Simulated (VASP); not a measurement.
# Zn4SeO3 (Im-3m) in VASP: single point with PBE

Aim: the single point of Zn4SeO3 with PBE.

Everything below comes from runs of VASP 6.6.1. Logs are shortened: lines on timing, memory, paths and dates and some standing lists are left out, and cuts for length are marked.

### Step 1. The cell of the first run

The structure is cubic, space group Im-3m (No. 229). Conventional cell: a = 5.803 Å, b = 5.803 Å, c = 5.803 Å, α = 90.00°, β = 90.00°, γ = 90.00°. Within 3.3 Å of Zn (site symmetry -3m) lie 2 Se at 2.51 Å and 6 O at 2.51 Å and 6 Zn at 2.90 Å. Se (site symmetry m-3m) has 8 Zn at 2.51 Å and 6 O at 2.90 Å within 3.3 Å. O (site symmetry 4/mmm) has 8 Zn at 2.51 Å and 2 Se at 2.90 Å and 4 O at 2.90 Å within 3.3 Å.

The cell was generated, and may not be a known phase.

### Step 2. Single point, PBE

Input file INCAR:

```
SYSTEM = Zn4SeO3
PREC = Accurate ; ENCUT = 600
EDIFF = 1E-6 ; ISMEAR = 0
SIGMA = 0.15 ; LREAL = .FALSE.
LASPH = .TRUE. ; NELM = 120
ALGO = Normal ; ISIF = 2
LWAVE = .FALSE. ; LCHARG = .FALSE.
GGA = PE ; NBANDS = 46
GGA_COMPAT = .FALSE.
```

Input file KPOINTS:

```
Automatic mesh
0
G
  3 3 3
  0 0 0
```

Input file POSCAR:

```
Zn4SeO3
1.0
   -2.9016477579      2.9016477579      2.9016477579
    2.9016477579     -2.9016477579      2.9016477579
    2.9016477579      2.9016477579     -2.9016477579
Zn Se O
4 1 3
Direct
    0.5000000000      0.5000000000      0.5000000000
    0.0000000000      0.0000000000      0.5000000000
    0.0000000000      0.5000000000      0.0000000000
    0.5000000000      0.0000000000      0.0000000000
    0.0000000000      0.0000000000      0.0000000000
    0.0000000000      0.5000000000      0.5000000000
    0.5000000000      0.0000000000      0.5000000000
    0.5000000000      0.5000000000      0.0000000000
```

Potentials or basis: VASP PAW PBE potentials, release 64 (Zn, Se, O).

The run is started by

```
cat potpaw_PBE.64/Zn/POTCAR potpaw_PBE.64/Se/POTCAR potpaw_PBE.64/O/POTCAR > POTCAR
mpirun -np 1 vasp_std > vasp.out
```

OUTCAR:

```text
SYSTEM = Zn4SeO3
   PREC = Accurate
   ENCUT = 600
   EDIFF = 1E-6
   ISMEAR = 0
   LREAL = .FALSE.
   LASPH = .TRUE.
   NELM = 120
   ISIF = 2
   GGA = PE

 ion  position               nearest neighbor table
   1  0.500  0.500  0.500-   5 2.51   5 2.51   4 2.90   2 2.90   4 2.90   3 2.90   2 2.90   3 2.90

   2  0.000  0.000  0.500-   5 2.51   5 2.51   4 2.90   1 2.90   3 2.90   3 2.90   4 2.90   1 2.90

   3  0.000  0.500  0.000-   5 2.51   5 2.51   4 2.90   1 2.90   2 2.90   2 2.90   1 2.90   4 2.90

   4  0.500  0.000  0.000-   5 2.51   5 2.51   3 2.90   1 2.90   1 2.90   2 2.90   2 2.90   3 2.90

   5  0.000  0.000  0.000-   1 2.51   2 2.51   3 2.51   4 2.51   2 2.51   3 2.51   4 2.51   1 2.51

   6  0.000  0.500  0.500-
   7  0.500  0.000  0.500-
   8  0.500  0.500  0.000-

  LATTYP: Found a body centered cubic cell.
 ALAT       =     5.8032955158

  Lattice vectors:

 A1 = (  -2.9016477579,   2.9016477579,   2.9016477579)
 A2 = (   2.9016477579,  -2.9016477579,   2.9016477579)
 A3 = (   2.9016477579,   2.9016477579,  -2.9016477579)

Analysis of symmetry for initial positions (statically):
=====================================================================
 Subroutine PRICEL returns:
 Original cell was already a primitive cell.

 Routine SETGRP: Setting up the symmetry group for a
 body centered cubic supercell.

 Subroutine GETGRP returns: Found 48 space group operations
 (whereof 48 operations were pure point group operations)
 out of a pool of 48 trial point group operations.

The static configuration has the point symmetry O_h .

Analysis of symmetry for dynamics (positions and initial velocities):
=====================================================================
 Subroutine PRICEL returns:
 Original cell was already a primitive cell.

 Routine SETGRP: Setting up the symmetry group for a
 body centered cubic supercell.

 Subroutine GETGRP returns: Found 48 space group operations
 (whereof 48 operations were pure point group operations)
 out of a pool of 48 trial point group operations.

The dynamic configuration has the point symmetry O_h .

 Subroutine INISYM returns: Found 48 space group operations
 (whereof 48 operations are pure point group operations),
 and found     1 'primitive' translations

----------------------------------------------------------------------------------------

                                     Primitive cell

  volume of cell :      97.7224

  direct lattice vectors                    reciprocal lattice vectors
    -2.901647758  2.901647758  2.901647758     0.000000000  0.172315885  0.172315885
     2.901647758 -2.901647758  2.901647758     0.172315885  0.000000000  0.172315885
     2.901647758  2.901647758 -2.901647758     0.172315885  0.172315885  0.000000000

  length of vectors
     5.025801342  5.025801342  5.025801342     0.243691461  0.243691461  0.243691461

  position of ions in fractional coordinates (direct lattice)
     0.500000000  0.500000000  0.500000000
     0.000000000  0.000000000  0.500000000
     0.000000000  0.500000000  0.000000000
     0.500000000  0.000000000  0.000000000
     0.000000000  0.000000000  0.000000000
     0.000000000  0.500000000  0.500000000
     0.500000000  0.000000000  0.500000000
     0.500000000  0.500000000  0.000000000

  ion indices of the primitive-cell ions
   primitive index   ion index
                 1           1
                 2           2
                 3           3
                 4           4
                 5           5
                 6           6
                 7           7
                 8           8

----------------------------------------------------------------------------------------

 KPOINTS: Automatic mesh

Automatic generation of k-mesh.
 Grid dimensions read from file:
 generate k-points for:    3    3    3

 Generating k-lattice:

  Cartesian coordinates                     Fractional coordinates (reciprocal lattice)
     0.000000000  0.057438628  0.057438628     0.333333333  0.000000000  0.000000000
     0.057438628  0.000000000  0.057438628     0.000000000  0.333333333  0.000000000
     0.057438628  0.057438628  0.000000000     0.000000000  0.000000000  0.333333333

  Length of vectors
     0.081230487  0.081230487  0.081230487

  Shift w.r.t. Gamma in fractional coordinates (k-lattice)
     0.000000000  0.000000000  0.000000000

 Subroutine IBZKPT returns following result:
 ===========================================

 Found      4 irreducible k-points:

 Following reciprocal coordinates:
            Coordinates               Weight
  0.000000  0.000000  0.000000      1.000000
  0.333333  0.000000  0.000000     12.000000
  0.333333  0.333333  0.000000      8.000000
 -0.333333  0.333333  0.333333      6.000000
   k-points           NKPTS =      4   k-points in BZ     NKDIM =      4   number of bands    NBANDS=     46
   number of dos      NEDOS =    301   number of ions     NIONS =      8
   total plane-waves  NPLWV =  64000
   dimension x,y,z NGX =    40 NGY =   40 NGZ =   40
   dimension x,y,z NGXF=    80 NGYF=   80 NGZF=   80
   ions per type =               4   1   3
   NGX,Y,Z   is equivalent  to a cutoff of  13.23, 13.23, 13.23 a.u.
   NGXF,Y,Z  is equivalent  to a cutoff of  26.46, 26.46, 26.46 a.u.
 SYSTEM =  Zn4SeO3
   PREC   = accura    normal or accurate (medium, high low for compatibility)
   ISTART =      0    job   : 0-new  1-cont  2-samecut
   ICHARG =      2    charge: 1-file 2-atom 10-const
   ISPIN  =      1    spin polarized calculation?
   LNONCOLLINEAR =      F non collinear calculations
   LSORBIT =      F    spin-orbit coupling
   LASPH  =      T    aspherical Exc in radial PAW
   ENCUT  =  600.0 eV  44.10 Ry    6.64 a.u.  10.04 10.04 10.04*2*pi/ulx,y,z
   NELM   =    120;   NELMIN=  2; NELMDL= -5     # of ELM steps
   EDIFF  = 0.1E-05   stopping-criterion for ELM
   LREAL  =      F    real-space projection
   EDIFFG = 0.1E-04   stopping-criterion for IOM
   NSW    =      0    number of steps for IOM
   IBRION =     -1    ionic relax: 0-MD 1-quasi-New 2-CG
   NFREE  =      0    steps in history (QN), initial steepest desc. (CG)
   ISIF   =      2    stress and relaxation
   ISYM   =      2    0-nonsym 1-usesym 2-fastsym
   POTIM  = 0.5000    time-step for ionic-motion
   TEBEG  =    0.0;   TEEND  =   0.0 temperature during run
   PSTRESS=    0.0 pullay stress
   NELECT =      72.0000    total number of electrons
   NUPDOWN=      -1.0000    fix difference up-down
   EMIN   =  10.00;   EMAX   =-10.00  energy-range for DOS
   EFERMI =   0.00;   METHOD = LEGACY
   ISMEAR =     0;   SIGMA  =   0.15  broadening in eV -4-tet -1-fermi 0-gaus
   EFERMI_NEDOS =   21; number of points for ismear=-14 and -15
   IALGO  =     38    algorithm
   IMIX   =      4    mixing-type and parameters
     AMIX     =   0.40;   BMIX     =  1.00
     AMIX_MAG =   1.60;   BMIX_MAG =  1.00
  volume/ion in A,a.u.               =      12.22        82.43
  Fermi-wavevector in a.u.,A,eV,Ry     =   1.478612  2.794172 29.746339  2.186294
  Thomas-Fermi vector in A             =   2.592872
   LORBIT       =      0    0 simple, 1 ext, 2 COOP (PROOUT), +10 PAW based schemes
   GGA     = PE    functional components
   LHFCALC =     F    Hartree Fock is set to
   AEXX    =    0.0000 exact exchange contribution
   IVDW    =     0    specifies the selected vdW correction
   LEPSILON=     F    determine dielectric tensor
   LRPA    =     F    only Hartree local field effects (RPA)
 non-spin polarized calculation
 Gauss-broadening in eV      SIGMA  =   0.15
  energy-cutoff  :      600.00
  volume of cell :       97.72
 maximum number of plane-waves:      3319
   NGX = 21   NGY = 21   NGZ = 21

 number of electron      71.9999997 magnetization

 Free energy of the ion-electron system (eV)
  ---------------------------------------------------
  ext. energy  EPLUGINS =         0.00000000
  ---------------------------------------------------
  free energy    TOTEN  =       -24.65647643 eV

  energy without entropy =      -24.61501617  energy(sigma->0) =      -24.63574630

 E-fermi :   3.5764     XC(G=0): -11.6867

 val. band max:        3.5380686079   @ k =   0.0000   0.0000   0.0000
 cond. band min:       4.9858853363   @ k =   0.3333   0.0000   0.0000
 fundamental gap:      1.4478167283
 Fermi energy:         3.5763536243

 k-point     1 :       0.0000    0.0000    0.0000
  band No.  band energies     occupation
      1     -13.9876      2.00000
      2     -12.7628      2.00000
      3     -12.7628      2.00000
      4     -10.6485      2.00000
      5      -3.7204      2.00000
      6      -3.7204      2.00000
[... 38 lines left out ...]
     45      12.6687      0.00000
     46      13.8468      0.00000

 k-point     2 :       0.3333    0.0000    0.0000
  band No.  band energies     occupation
      1     -13.6149      2.00000
      2     -12.9666      2.00000
      3     -12.7823      2.00000
      4     -10.7640      2.00000
      5      -4.1923      2.00000
      6      -4.0822      2.00000
[... 38 lines left out ...]
     45      10.8395      0.00000
     46      11.7989      0.00000

 k-point     3 :       0.3333    0.3333    0.0000
  band No.  band energies     occupation
      1     -13.1925      2.00000
      2     -13.1925      2.00000
      3     -12.8920      2.00000
      4     -10.8447      2.00000
      5      -4.2946      2.00000
      6      -4.2946      2.00000
[... 38 lines left out ...]
     45      11.9403      0.00000
     46      11.9403      0.00000

 k-point     4 :      -0.3333    0.3333    0.3333
  band No.  band energies     occupation
      1     -13.3836      2.00000
      2     -13.1068      2.00000
      3     -12.7866      2.00000
      4     -10.4900      2.00000
      5      -4.7393      2.00000
      6      -4.7393      2.00000
[... 38 lines left out ...]
     45      11.1716      0.00000
     46      12.1556      0.00000

------------------------ aborting loop because EDIFF is reached ----------------------------------------

  FORCE on cell =-STRESS in cart. coord.  units (eV):
  Direction    XX          YY          ZZ          XY          YZ          ZX
  --------------------------------------------------------------------------------------
  -------------------------------------------------------------------------------------
  Total       -0.1876024     -0.1876024     -0.1876024     -0.0000000      0.0000000     -0.0000000
  in kB       -3.0757776     -3.0757776     -3.0757776     -0.0000000      0.0000000     -0.0000000
  external PRESSURE =      -3.0757776 kB  Pullay stress =       0.0000000 kB

 VOLUME and BASIS-vectors are now :
 -----------------------------------------------------------------------------
  energy-cutoff  :      600.00
  volume of cell :       97.72
      direct lattice vectors                 reciprocal lattice vectors
    -2.901647758  2.901647758  2.901647758     0.000000000  0.172315885  0.172315885
     2.901647758 -2.901647758  2.901647758     0.172315885  0.000000000  0.172315885
     2.901647758  2.901647758 -2.901647758     0.172315885  0.172315885  0.000000000

 POSITION                                       TOTAL-FORCE (eV/Angst)
 -----------------------------------------------------------------------------------
      1.45082      1.45082      1.45082         0.000000     -0.000000      0.000000
      1.45082      1.45082     -1.45082        -0.000000      0.000000     -0.000000
      1.45082     -1.45082      1.45082        -0.000000      0.000000      0.000000
     -1.45082      1.45082      1.45082         0.000000      0.000000     -0.000000
      0.00000      0.00000      0.00000         0.000000     -0.000000      0.000000
      2.90165      0.00000      0.00000         0.000000      0.000000     -0.000000
      0.00000      2.90165      0.00000        -0.000000     -0.000000     -0.000000
      0.00000      0.00000      2.90165        -0.000000     -0.000000     -0.000000
 -----------------------------------------------------------------------------------
    total drift:                                0.000000     -0.000000      0.000000

  FREE ENERGIE OF THE ION-ELECTRON SYSTEM (eV)
  ---------------------------------------------------
  free  energy   TOTEN  =       -24.6564764292 eV

  energy  without entropy=      -24.6150161711  energy(sigma->0) =      -24.63574630
```

It took 33 s on 1 thread of Intel Xeon 8481C, shared host; peak memory 0.25 GiB.

What came out:

- Free energy: -24.6565 eV
- Pressure: -0.3 GPa
- Band gap on the k mesh: zero (bands 36 and 37 overlap by 0.09 eV)

Caveat: the k points lie up to 0.51 Å⁻¹ apart; semilocal functionals underestimate gaps, and a narrow one can read as zero.

The gap in the log of VASP goes by the Fermi energy; the results here count the filled bands.